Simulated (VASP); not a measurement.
The system is P.

```
P
1.0
     1.72573    0.99635    3.12968
    -1.72573    0.99635    3.12968
     0.00000   -1.99270    3.12968
P
2
Direct
  0.77292 0.77292 0.77292
  0.22708 0.22708 0.22708
```

```yaml
Program: VASP 6.6.1
Task: relaxation of cell and atoms
Functional: r2SCAN
Dispersion: D3(BJ)
Potentials_or_basis: VASP PAW PBE potentials, release 64 (P)
Cutoff: 600 eV
k_mesh: 9 × 9 × 9
Occupations: fermi-dirac, width 0.05 eV
Spin: no spin polarisation
```

At the start: pressure -1.9 GPa; volume 16.14 Å³/atom.

Q: Where does the relaxation end?

A: Over 10 steps the energy falls by 3.6 meV/atom and the volume is 15.56 Å³/atom (-3.6 %); space group R-3m (No. 166, to 0.1 Å) before and after.

Step by step:
| step | energy change (eV) | largest force (eV/Å) | pressure (GPa) | volume (Å³) |
| --- | --- | --- | --- | --- |
| 1 | 0.0000 | 0.0507 | -1.88 | 32.29 |
| 2 | -0.0032 | 0.1561 | 0.71 | 31.41 |
| 3 | -0.0038 | 0.1003 | -0.04 | 31.66 |
| 4 | -0.0051 | 0.0714 | 0.01 | 31.52 |
| 5 | -0.0070 | 0.0050 | 0.20 | 31.10 |
| 6 | -0.0070 | 0.0154 | 0.24 | 31.04 |
| 7 | -0.0071 | 0.0224 | -0.27 | 31.18 |
| 8 | -0.0072 | 0.0192 | -0.08 | 31.13 |
| 9 | -0.0072 | 0.0135 | 0.04 | 31.10 |
| 10 | -0.0072 | 0.0007 | 0.00 | 31.11 |

Final structure:
```xyz
2
Lattice="1.7197 0.9929 3.0370 -1.7197 0.9929 3.0370 0.0000 -1.9858 3.0370" Properties=species:S:1:pos:R:3 pbc="T T T"
P     0.0000    0.0000    7.0265
P     0.0000    0.0000    2.0844
```

Caveat: the PAW data sets were made with another functional, which shifts forces and pressure a little.

Cost: the r2SCAN+D3(BJ) cell relaxation behind this (2 atoms in its input) took 7.3 min (wall time) on one MPI rank of AMD EPYC 9R45 (Zen 5). Launch command: `mpirun -np 1 vasp_std > vasp.out`. The host was shared with other jobs, which can slow a run.
